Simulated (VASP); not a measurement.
# Sn3As2 (I-4m2) in VASP: single point with PBE

Aim: the single point of Sn3As2 with PBE.

Everything below comes from runs of VASP 6.6.1. Logs are shortened: lines on timing, memory, paths and dates and some standing lists are left out, and cuts for length are marked.

## (1) The cell of the first run

It takes space group I-4m2 (No. 119, tetragonal). Conventional cell: a = 5.736 Å, b = 5.736 Å, c = 8.478 Å, α = 90.00°, β = 90.00°, γ = 90.00°. Within 3.7 Å of Sn (site symmetry 2mm) lie 3 As at 2.79 to 2.94 Å and 3 Sn at 2.91 to 2.94 Å. Within 3.9 Å of Sn (site symmetry -4m2) lie 4 Sn at 2.94 Å and 4 As at 3.57 Å. Within 3.9 Å of As (site symmetry -4m2) lie 4 Sn at 2.94 Å and 4 As at 3.57 Å. Within 3.7 Å of As (site symmetry -4m2) lie 6 Sn at 2.79 to 3.57 Å and 4 As at 3.57 Å.

The cell was generated, and may not be a known phase.

## (2) Single point, PBE

INCAR

```
PREC = Accurate
ENCUT = 500
EDIFF = 1E-6
ISMEAR = 0
SIGMA = 0.2
LREAL = F
LASPH = T
NELM = 120
ALGO = Normal
ISIF = 2
LWAVE = F
LCHARG = F
GGA = PE
NBANDS = 34
GGA_COMPAT = F
```

KPOINTS

```
Automatic mesh
0
Gamma
  4 4 4
```

POSCAR

```
Sn3As2
1.0
   -2.8680472611      2.8680472611      4.2389833494
    2.8680472611     -2.8680472611      4.2389833494
    2.8680472611      2.8680472611     -4.2389833494
Sn As
3 2
Direct
    0.5785680459      1.0785680459      0.5000000000
   -0.0785680459      0.4214319541      0.5000000000
    0.0000000000      0.0000000000      0.0000000000
    0.5000000000      0.5000000000      0.0000000000
    0.2500000000      0.7500000000      0.5000000000
```

Potentials or basis: VASP PAW PBE potentials, release 64 (Sn_d, As).

Started as:

```
$ cat potpaw_PBE.64/Sn_d/POTCAR potpaw_PBE.64/As/POTCAR > POTCAR
$ mpirun -np 1 vasp_std > vasp.out
```

OUTCAR:

```text
PREC = Accurate
   ENCUT = 500
   EDIFF = 1E-6
   ISMEAR = 0
   LREAL = F
   LASPH = T
   NELM = 120
   ISIF = 2
   GGA = PE

 ion  position               nearest neighbor table
   1  0.579  0.079  0.500-   5 2.79   2 2.91   4 2.94   3 2.94   4 2.94   3 2.94
   2  0.921  0.421  0.500-   5 2.79   1 2.91   4 2.94   3 2.94   3 2.94   4 2.94
   3  0.000  0.000  0.000-   1 2.94   2 2.94   1 2.94   2 2.94
   4  0.500  0.500  0.000-   1 2.94   2 2.94   1 2.94   2 2.94
   5  0.250  0.750  0.500-   1 2.79   2 2.79

  LATTYP: Found a body centered tetragonal cell.
 ALAT       =     5.7360945222
 C/A-ratio  =     1.4780033115

  Lattice vectors:

 A1 = (  -2.8680472611,   2.8680472611,   4.2389833494)
 A2 = (   2.8680472611,  -2.8680472611,   4.2389833494)
 A3 = (   2.8680472611,   2.8680472611,  -4.2389833494)

Analysis of symmetry for initial positions (statically):
=====================================================================
 Subroutine PRICEL returns:
 Original cell was already a primitive cell.

 Routine SETGRP: Setting up the symmetry group for a
 body centered tetragonal supercell.

 Subroutine GETGRP returns: Found  8 space group operations
 (whereof  8 operations were pure point group operations)
 out of a pool of 16 trial point group operations.

The static configuration has the point symmetry D_2d.

Analysis of symmetry for dynamics (positions and initial velocities):
=====================================================================
 Subroutine PRICEL returns:
 Original cell was already a primitive cell.

 Routine SETGRP: Setting up the symmetry group for a
 body centered tetragonal supercell.

 Subroutine GETGRP returns: Found  8 space group operations
 (whereof  8 operations were pure point group operations)
 out of a pool of 16 trial point group operations.

The dynamic configuration has the point symmetry D_2d.

 Subroutine INISYM returns: Found  8 space group operations
 (whereof  8 operations are pure point group operations),
 and found     1 'primitive' translations

----------------------------------------------------------------------------------------

                                     Primitive cell

  volume of cell :     139.4743
[... 80 lines left out ...]
   LASPH  =      T    aspherical Exc in radial PAW
   ENCUT  =  500.0 eV  36.75 Ry    6.06 a.u.  10.70 10.70 10.70*2*pi/ulx,y,z
   NELM   =    120;   NELMIN=  2; NELMDL= -5     # of ELM steps
   EDIFF  = 0.1E-05   stopping-criterion for ELM
   LREAL  =      F    real-space projection
   EDIFFG = 0.1E-04   stopping-criterion for IOM
   NSW    =      0    number of steps for IOM
   IBRION =     -1    ionic relax: 0-MD 1-quasi-New 2-CG
   NFREE  =      0    steps in history (QN), initial steepest desc. (CG)
   ISIF   =      2    stress and relaxation
   ISYM   =      2    0-nonsym 1-usesym 2-fastsym
   POTIM  = 0.5000    time-step for ionic-motion
   TEBEG  =    0.0;   TEEND  =   0.0 temperature during run
   PSTRESS=    0.0 pullay stress
   NELECT =      52.0000    total number of electrons
   NUPDOWN=      -1.0000    fix difference up-down
   EMIN   =  10.00;   EMAX   =-10.00  energy-range for DOS
   EFERMI =   0.00;   METHOD = LEGACY
   ISMEAR =     0;   SIGMA  =   0.20  broadening in eV -4-tet -1-fermi 0-gaus
   EFERMI_NEDOS =   21; number of points for ismear=-14 and -15
   IALGO  =     38    algorithm
   IMIX   =      4    mixing-type and parameters
     AMIX     =   0.40;   BMIX     =  1.00
     AMIX_MAG =   1.60;   BMIX_MAG =  1.00
  volume/ion in A,a.u.               =      27.89       188.24
  Fermi-wavevector in a.u.,A,eV,Ry     =   1.178269  2.226606 18.889216  1.388318
  Thomas-Fermi vector in A             =   2.314601
   LORBIT       =      0    0 simple, 1 ext, 2 COOP (PROOUT), +10 PAW based schemes
   GGA     = PE    functional components
   LHFCALC =     F    Hartree Fock is set to
   AEXX    =    0.0000 exact exchange contribution
   IVDW    =     0    specifies the selected vdW correction
   LEPSILON=     F    determine dielectric tensor
   LRPA    =     F    only Hartree local field effects (RPA)
 non-spin polarized calculation
 Gauss-broadening in eV      SIGMA  =   0.20
  energy-cutoff  :      500.00
  volume of cell :      139.47
 maximum number of plane-waves:      3567
 NGX is ok and might be reduce to    48

 number of electron      51.9999995 magnetization

 Free energy of the ion-electron system (eV)
  ---------------------------------------------------
  ext. energy  EPLUGINS =         0.00000000
  ---------------------------------------------------
  free energy    TOTEN  =       -19.00897545 eV

  energy without entropy =      -18.91661687  energy(sigma->0) =      -18.96279616

 E-fermi :   5.6074     XC(G=0):  -9.6442

 val. band max:        5.6032405102   @ k =  -0.2500  -0.2500   0.2500
 cond. band min:       5.6215313605   @ k =   0.5000   0.5000   0.5000
 fundamental gap:      0.0182908503
 Fermi energy:         5.6074003038

 k-point     1 :       0.0000    0.0000    0.0000
  band No.  band energies     occupation
      1     -16.1338      2.00000
      2     -16.0613      2.00000
      3     -15.9805      2.00000
      4     -15.9770      2.00000
      5     -15.9399      2.00000
      6     -15.9399      2.00000
[... 470 lines left out ...]
     33      10.4425      0.00000
     34      11.1990      0.00000

------------------------ aborting loop because EDIFF is reached ----------------------------------------

  FORCE on cell =-STRESS in cart. coord.  units (eV):
  Direction    XX          YY          ZZ          XY          YZ          ZX
  --------------------------------------------------------------------------------------
  -------------------------------------------------------------------------------------
  Total       -0.5349658     -0.5349658      0.5559172      0.0000000     -0.0000000      0.0000000
  in kB       -6.1452889     -6.1452889      6.3859628      0.0000000     -0.0000000      0.0000000
  external PRESSURE =      -1.9682050 kB  Pullay stress =       0.0000000 kB

 VOLUME and BASIS-vectors are now :
 -----------------------------------------------------------------------------
  energy-cutoff  :      500.00
  volume of cell :      139.47
      direct lattice vectors                 reciprocal lattice vectors
    -2.868047261  2.868047261  4.238983349     0.000000000  0.174334645  0.117952811
     2.868047261 -2.868047261  4.238983349     0.174334645  0.000000000  0.117952811
     2.868047261  2.868047261 -4.238983349     0.174334645  0.174334645  0.000000000

 POSITION                                       TOTAL-FORCE (eV/Angst)
 -----------------------------------------------------------------------------------
      0.00000      2.86805      0.66610         0.000000      0.000000      0.013691
     -0.00000      2.86805      3.57289        -0.000000     -0.000000     -0.013691
      0.00000      0.00000      0.00000         0.000000      0.000000      0.000000
      0.00000      0.00000      4.23898         0.000000      0.000000      0.000000
      2.86805     -0.00000      2.11949         0.000000      0.000000      0.000000
 -----------------------------------------------------------------------------------
    total drift:                               -0.000000      0.000000      0.000000

  FREE ENERGIE OF THE ION-ELECTRON SYSTEM (eV)
  ---------------------------------------------------
  free  energy   TOTEN  =       -19.0089754510 eV

  energy  without entropy=      -18.9166168684  energy(sigma->0) =      -18.96279616
```

stdout:

```text
POSCAR found type information on POSCAR SnAs
 POSCAR found :  2 types and       5 ions
 scaLAPACK will be used
 LDA part: xc-table for (Slater+PW92), standard interpolation
 POSCAR, INCAR and KPOINTS ok, starting setup
 FFT: planning ... GRIDC
 FFT: planning ... GRID_SOFT
 FFT: planning ... GRID
 WAVECAR not read
 entering main loop
```

It took 72 s on 1 thread of Intel Xeon 8481C, shared host; peak memory 0.33 GiB.

Results:

- Free energy: -19.0090 eV
- Pressure: -0.2 GPa
- Largest force: 0.014 eV/Å
- Band gap on the k mesh: zero (bands 26 and 27 overlap by 1.32 eV)

Forces in eV/Å, atoms in the order of the input:
```
Sn   0.000  0.000  0.014
Sn   0.000  0.000 -0.014
Sn   0.000  0.000  0.000
As   0.000  0.000  0.000
As   0.000  0.000  0.000
```

Stress tensor (GPa, compression positive):
```
-0.61  0.00  0.00
 0.00 -0.61  0.00
 0.00  0.00  0.64
```

Levels at points of the mesh, in eV from the Fermi level:
```
           k point  band 23  band 24  band 25  band 26  band 27  band 28  band 29  band 30
(0.00, 0.00, 0.00)    -2.28    -2.07    -2.07    -1.04    -1.04    -1.02    -0.18     3.36
(0.50, 0.00, 0.00)    -3.12    -1.25    -1.07    -0.07     0.10     1.17     1.69     3.37
(0.50, 0.50, 0.00)    -0.82    -0.56    -0.16     0.16     0.21     0.75     1.96     2.65
(0.50, 0.50, 0.50)    -1.17    -1.17    -0.77     0.01     0.50     0.50     0.62     1.81
```

Caveat: spin-orbit coupling is left out, which moves the levels of the heavy elements.
